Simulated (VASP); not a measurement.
# Ag (Fm-3m) in VASP: a series of runs

The runs below take Ag through single point, relaxation of cell and atoms, with LDA.

All numbers are computed with VASP 6.6.1; they aren't measurements. Logs are shortened: lines on timing, memory, paths and dates and some standing lists are left out, and cuts for length are marked.

## 1. The cell of the first run

It takes space group Fm-3m (No. 225, cubic). Conventional cell: a = 4.001 Å, b = 4.001 Å, c = 4.001 Å, α = 90.00°, β = 90.00°, γ = 90.00°. Within 3.7 Å of Ag (site symmetry m-3m) lie 12 Ag at 2.83 Å.

## 2. Single point, LDA

File INCAR:

```
SYSTEM = Ag
PREC     = Accurate       ! precision mode
ENCUT    = 500            ! plane-wave cutoff, eV
EDIFF    = 1E-6           ! SCF threshold, eV
ISMEAR   = -1             ! smearing method
SIGMA    = 0.15           ! smearing width, eV
LREAL    = .FALSE.        ! projectors in reciprocal space
LASPH    = .TRUE.         ! aspherical terms in the spheres
NELM     = 120            ! most SCF steps
ALGO     = Normal         ! electronic algorithm
ISIF     = 2              ! what is computed and relaxed
LWAVE    = .FALSE.        ! write WAVECAR
LCHARG   = .FALSE.        ! write CHGCAR
NBANDS   = 12             ! bands
GGA_COMPAT= .FALSE.
```

File KPOINTS:

```
Automatic mesh
0
G
  20 20 20
  0 0 0
```

File POSCAR:

```
Ag
1.0
    0.0000000000      2.0007475947      2.0007475947
    2.0007475947      0.0000000000      2.0007475947
    2.0007475947      2.0007475947      0.0000000000
Ag
1
Direct
    0.0000000000      0.0000000000      0.0000000000
```

Potentials or basis: VASP PAW LDA potentials, release 64 (Ag).

Launch:

```
$ cat potpaw_LDA.64/Ag/POTCAR > POTCAR
$ mpirun -np 1 vasp_std > vasp.out
```

OUTCAR:

```text
SYSTEM = Ag
   PREC = Accurate
   ENCUT = 500
   EDIFF = 1E-6
   ISMEAR = -1
   LREAL = .FALSE.
   LASPH = .TRUE.
   NELM = 120
   ISIF = 2

 ion  position               nearest neighbor table
   1  0.000  0.000  0.000-

  LATTYP: Found a face centered cubic cell.
 ALAT       =     4.0014951894

  Lattice vectors:

 A1 = (   0.0000000000,   2.0007475947,   2.0007475947)
 A2 = (   2.0007475947,   0.0000000000,   2.0007475947)
 A3 = (   2.0007475947,   2.0007475947,   0.0000000000)

Analysis of symmetry for initial positions (statically):
=====================================================================
 Subroutine PRICEL returns:
 Original cell was already a primitive cell.

 Routine SETGRP: Setting up the symmetry group for a
 face centered cubic supercell.

 Subroutine GETGRP returns: Found 48 space group operations
 (whereof 48 operations were pure point group operations)
 out of a pool of 48 trial point group operations.

The static configuration has the point symmetry O_h .

Analysis of symmetry for dynamics (positions and initial velocities):
=====================================================================
 Subroutine PRICEL returns:
 Original cell was already a primitive cell.

 Routine SETGRP: Setting up the symmetry group for a
 face centered cubic supercell.

 Subroutine GETGRP returns: Found 48 space group operations
 (whereof 48 operations were pure point group operations)
 out of a pool of 48 trial point group operations.

The dynamic configuration has the point symmetry O_h .

 Subroutine INISYM returns: Found 48 space group operations
 (whereof 48 operations are pure point group operations),
 and found     1 'primitive' translations

----------------------------------------------------------------------------------------

                                     Primitive cell

  volume of cell :      16.0179

  direct lattice vectors                    reciprocal lattice vectors
     0.000000000  2.000747595  2.000747595    -0.249906586  0.249906586  0.249906586
     2.000747595  0.000000000  2.000747595     0.249906586 -0.249906586  0.249906586
     2.000747595  2.000747595  0.000000000     0.249906586  0.249906586 -0.249906586

  length of vectors
     2.829484383  2.829484383  2.829484383     0.432850903  0.432850903  0.432850903

  position of ions in fractional coordinates (direct lattice)
     0.000000000  0.000000000  0.000000000

  ion indices of the primitive-cell ions
   primitive index   ion index
                 1           1

----------------------------------------------------------------------------------------

 KPOINTS: Automatic mesh

Automatic generation of k-mesh.
 Grid dimensions read from file:
 generate k-points for:   20   20   20

 Generating k-lattice:

  Cartesian coordinates                     Fractional coordinates (reciprocal lattice)
    -0.012495329  0.012495329  0.012495329     0.050000000  0.000000000  0.000000000
     0.012495329 -0.012495329  0.012495329     0.000000000  0.050000000  0.000000000
     0.012495329  0.012495329 -0.012495329     0.000000000  0.000000000  0.050000000

  Length of vectors
     0.021642545  0.021642545  0.021642545

  Shift w.r.t. Gamma in fractional coordinates (k-lattice)
     0.000000000  0.000000000  0.000000000

 Subroutine IBZKPT returns following result:
 ===========================================

 Found    256 irreducible k-points:

 Following reciprocal coordinates:
            Coordinates               Weight
  0.000000  0.000000  0.000000      1.000000
  0.050000  0.000000  0.000000      8.000000
  0.100000  0.000000  0.000000      8.000000
  0.150000  0.000000  0.000000      8.000000
  0.200000  0.000000  0.000000      8.000000
  0.250000  0.000000  0.000000      8.000000
[... 16 lines left out ...]
 -0.400000  0.050000  0.000000     24.000000
 -0.350000  0.050000  0.000000     24.000000
 [... further k-points ...]
   k-points           NKPTS =    256   k-points in BZ     NKDIM =    256   number of bands    NBANDS=     12
   number of dos      NEDOS =    301   number of ions     NIONS =      1
   total plane-waves  NPLWV =  13824
   dimension x,y,z NGX =    24 NGY =   24 NGZ =   24
   dimension x,y,z NGXF=    48 NGYF=   48 NGZF=   48
   ions per type =               1
   NGX,Y,Z   is equivalent  to a cutoff of  14.10, 14.10, 14.10 a.u.
   NGXF,Y,Z  is equivalent  to a cutoff of  28.20, 28.20, 28.20 a.u.
 SYSTEM =  Ag
   PREC   = accura    normal or accurate (medium, high low for compatibility)
   ISTART =      0    job   : 0-new  1-cont  2-samecut
   ICHARG =      2    charge: 1-file 2-atom 10-const
   ISPIN  =      1    spin polarized calculation?
   LNONCOLLINEAR =      F non collinear calculations
   LSORBIT =      F    spin-orbit coupling
   LASPH  =      T    aspherical Exc in radial PAW
   ENCUT  =  500.0 eV  36.75 Ry    6.06 a.u.   5.16  5.16  5.16*2*pi/ulx,y,z
   NELM   =    120;   NELMIN=  2; NELMDL= -5     # of ELM steps
   EDIFF  = 0.1E-05   stopping-criterion for ELM
   LREAL  =      F    real-space projection
   EDIFFG = 0.1E-04   stopping-criterion for IOM
   NSW    =      0    number of steps for IOM
   IBRION =     -1    ionic relax: 0-MD 1-quasi-New 2-CG
   NFREE  =      0    steps in history (QN), initial steepest desc. (CG)
   ISIF   =      2    stress and relaxation
   ISYM   =      2    0-nonsym 1-usesym 2-fastsym
   POTIM  = 0.5000    time-step for ionic-motion
   TEBEG  =    0.0;   TEEND  =   0.0 temperature during run
   PSTRESS=    0.0 pullay stress
   NELECT =      11.0000    total number of electrons
   NUPDOWN=      -1.0000    fix difference up-down
   EMIN   =  10.00;   EMAX   =-10.00  energy-range for DOS
   EFERMI =   0.00;   METHOD = LEGACY
   ISMEAR =    -1;   SIGMA  =   0.15  broadening in eV -4-tet -1-fermi 0-gaus
   EFERMI_NEDOS =   21; number of points for ismear=-14 and -15
   IALGO  =     38    algorithm
   IMIX   =      4    mixing-type and parameters
     AMIX     =   0.40;   BMIX     =  1.00
     AMIX_MAG =   1.60;   BMIX_MAG =  1.00
  volume/ion in A,a.u.               =      16.02       108.09
  Fermi-wavevector in a.u.,A,eV,Ry     =   1.444342  2.729411 28.383444  2.086124
  Thomas-Fermi vector in A             =   2.562648
   LORBIT       =      0    0 simple, 1 ext, 2 COOP (PROOUT), +10 PAW based schemes
   GGA     = CA    functional components
   LHFCALC =     F    Hartree Fock is set to
   AEXX    =    0.0000 exact exchange contribution
   IVDW    =     0    specifies the selected vdW correction
   LEPSILON=     F    determine dielectric tensor
   LRPA    =     F    only Hartree local field effects (RPA)
 non-spin polarized calculation
  energy-cutoff  :      500.00
  volume of cell :       16.02
 maximum number of plane-waves:       419
 NGX is ok and might be reduce to    24

 number of electron      11.0000002 magnetization

 Free energy of the ion-electron system (eV)
  ---------------------------------------------------
  ext. energy  EPLUGINS =         0.00000000
  ---------------------------------------------------
  free energy    TOTEN  =        -3.79252519 eV

  energy without entropy =       -3.77499811  energy(sigma->0) =       -3.78376165

 E-fermi :   9.0804     XC(G=0): -12.9547

 val. band max:        9.0485348915   @ k =   0.5000   0.3500   0.1500
 cond. band min:       9.0867200390   @ k =   0.5000   0.1000   0.0000
 fundamental gap:      0.0381851475
 Fermi energy:         9.0804169626

 k-point     1 :       0.0000    0.0000    0.0000
  band No.  band energies     occupation
      1       0.7575      2.00000
      2       4.0452      2.00000
      3       4.0452      2.00000
      4       4.0452      2.00000
      5       5.2222      2.00000
      6       5.2222      2.00000
      7      25.1938      0.00000
      8      29.0726      0.00000
      9      29.0726      0.00000
     10      29.0726      0.00000
     11      34.2519      0.00000
     12      35.6751      0.00000

 k-point     2 :       0.0500    0.0000    0.0000
  band No.  band energies     occupation
      1       0.8402      2.00000
      2       4.0238      2.00000
      3       4.0698      2.00000
      4       4.0698      2.00000
      5       5.2121      2.00000
      6       5.2121      2.00000
      7      25.2339      0.00000
      8      28.3894      0.00000
      9      29.1243      0.00000
     10      29.1243      0.00000
     11      34.4794      0.00000
     12      35.5413      0.00000

 k-point     3 :       0.1000    0.0000    0.0000
  band No.  band energies     occupation
      1       1.0810      2.00000
      2       3.9701      2.00000
      3       4.1360      2.00000
      4       4.1360      2.00000
      5       5.1899      2.00000
      6       5.1899      2.00000
      7      25.2154      0.00000
      8      27.0394      0.00000
      9      29.2632      0.00000
     10      29.2632      0.00000
     11      33.7443      0.00000
     12      35.1123      0.00000
[... 286 lines left out ...]
 k-point    23 :      -0.4000    0.0500    0.0000
  band No.  band energies     occupation
      1       2.3437      2.00000
      2       4.0416      2.00000
      3       4.0951      2.00000
      4       5.8064      2.00000
      5       5.9205      2.00000
      6       7.5900      1.99990
      7      14.5525      0.00000
      8      24.6031      0.00000
      9      26.8917      0.00000
     10      28.0176      0.00000
     11      32.8361      0.00000
     12      33.0572      0.00000

 k-point    24 :      -0.3500    0.0500    0.0000
  band No.  band energies     occupation
      1       2.3983      2.00000
      2       4.1061      2.00000
      3       4.1526      2.00000
      4       5.5041      2.00000
      5       5.7173      2.00000
      6       6.6449      2.00000
      7      16.2323      0.00000
      8      24.8692      0.00000
      9      27.1740      0.00000
     10      28.8330      0.00000
     11      32.6170      0.00000
     12      32.7815      0.00000

 [... further k-points ...]

------------------------ aborting loop because EDIFF is reached ----------------------------------------

  FORCE on cell =-STRESS in cart. coord.  units (eV):
  Direction    XX          YY          ZZ          XY          YZ          ZX
  --------------------------------------------------------------------------------------
  -------------------------------------------------------------------------------------
  Total        0.0193415      0.0193415      0.0193415      0.0000000      0.0000000      0.0000000
  in kB        1.9346129      1.9346129      1.9346129      0.0000000      0.0000000      0.0000000
  external PRESSURE =       1.9346129 kB  Pullay stress =       0.0000000 kB

 VOLUME and BASIS-vectors are now :
 -----------------------------------------------------------------------------
  energy-cutoff  :      500.00
  volume of cell :       16.02
      direct lattice vectors                 reciprocal lattice vectors
     0.000000000  2.000747595  2.000747595    -0.249906586  0.249906586  0.249906586
     2.000747595  0.000000000  2.000747595     0.249906586 -0.249906586  0.249906586
     2.000747595  2.000747595  0.000000000     0.249906586  0.249906586 -0.249906586

 POSITION                                       TOTAL-FORCE (eV/Angst)
 -----------------------------------------------------------------------------------
      0.00000      0.00000      0.00000         0.000000      0.000000      0.000000
 -----------------------------------------------------------------------------------
    total drift:                               -0.000000      0.000000      0.000000

  FREE ENERGIE OF THE ION-ELECTRON SYSTEM (eV)
  ---------------------------------------------------
  free  energy   TOTEN  =        -3.7925251859 eV

  energy  without entropy=       -3.7749981126  energy(sigma->0) =       -3.78376165
```

Run time: 26 s. Hardware: 1 thread of Intel Xeon (Emerald Rapids), shared host; peak memory 0.16 GiB.

What came out:

```
Free energy            : -3.7925 eV
Pressure               : 0.2 GPa
Band gap on the k mesh : zero (an odd number of electrons rules out a gap without spin polarisation)
```

Levels at points of the mesh, in eV from the Fermi level:
| k point | band 3 | band 4 | band 5 | band 6 | band 7 | band 8 | band 9 | band 10 |
| --- | --- | --- | --- | --- | --- | --- | --- | --- |
| (0.00, 0.00, 0.00) | -5.04 | -5.04 | -3.86 | -3.86 | 16.11 | 19.99 | 19.99 | 19.99 |
| (0.50, 0.00, 0.00) | -5.06 | -2.96 | -2.96 | -0.63 | 3.91 | 15.38 | 18.34 | 18.34 |
| (0.50, 0.50, 0.00) | -2.99 | -2.73 | -2.73 | 1.46 | 7.20 | 10.85 | 10.85 | 17.99 |

## 3. Relaxation of cell and atoms, LDA

File INCAR:

```
SYSTEM = Ag
ALGO     = Normal         ! electronic algorithm
EDIFF    = 1E-7           ! SCF threshold, eV
EDIFFG   = -0.001         ! ionic threshold
ENCUT    = 500            ! plane-wave cutoff, eV
GGA      = CA             ! functional
GGA_COMPAT= .FALSE.      
IBRION   = 2              ! ionic algorithm
ISIF     = 3              ! what is computed and relaxed
ISMEAR   = -1             ! smearing method
LASPH    = .TRUE.         ! aspherical terms in the spheres
LCHARG   = .FALSE.        ! write CHGCAR
LREAL    = .FALSE.        ! projectors in reciprocal space
LWAVE    = .FALSE.        ! write WAVECAR
NELM     = 120            ! most SCF steps
NELMIN   = 4            
NSW      = 80             ! ionic steps
PREC     = Accurate       ! precision mode
SIGMA    = 0.15           ! smearing width, eV
```

File KPOINTS:

```
k-points
0
G
  20 20 20
  0 0 0
```

File POSCAR:

```
Ag
1.0
    0.0000000000      2.0008585652      2.0008585652
    2.0008585652      0.0000000000      2.0008585652
    2.0008585652      2.0008585652      0.0000000000
Ag
1
Direct
    0.0000000000      0.0000000000      0.0000000000
```

Potentials or basis: VASP PAW LDA potentials, release 64 (Ag).

Launch:

```
$ cat potpaw_LDA.64/Ag/POTCAR > POTCAR
$ mpirun -np 1 vasp_std > vasp.out
```

It took 57 s on 1 thread of Intel Xeon (Emerald Rapids), shared host; peak memory 0.16 GiB.

It converged, with:

```yaml
Free_energy: -3.7925 eV
Relaxed_volume: 16.04 Å³/atom
Relaxed_cell: a = 2.831 Å, b = 2.831 Å, c = 2.831 Å, α = 60.00°, β = 60.00°, γ = 60.00°
Space_group_after_relaxing_to_0.1_Å: Fm-3m (No. 225)
Energy_gained_by_relaxing: 0.0 meV/atom
Ionic_steps: 3
Pressure_after_relaxing: 0.0 GPa
Band_gap_on_the_k_mesh: zero (an odd number of electrons rules out a gap without spin polarisation)
```

Final structure:
```
Ag
1.0
     0.00000    2.00169    2.00169
     2.00169    0.00000    2.00169
     2.00169    2.00169    0.00000
Ag
1
Direct
  0.00000 0.00000 0.00000
```

Levels at points of the mesh, in eV from the Fermi level:
```
           k point  band 4  band 5  band 6  band 7  band 8  band 9
(0.00, 0.00, 0.00)   -5.03   -3.86   -3.86   16.11   19.98   19.98
(0.50, 0.00, 0.00)   -2.96   -2.96   -0.63    3.90   15.38   18.33
(0.50, 0.50, 0.00)   -2.73   -2.73    1.46    7.19   10.84   10.84
```

The gap in the log of VASP goes by the Fermi energy; the results here count the filled bands.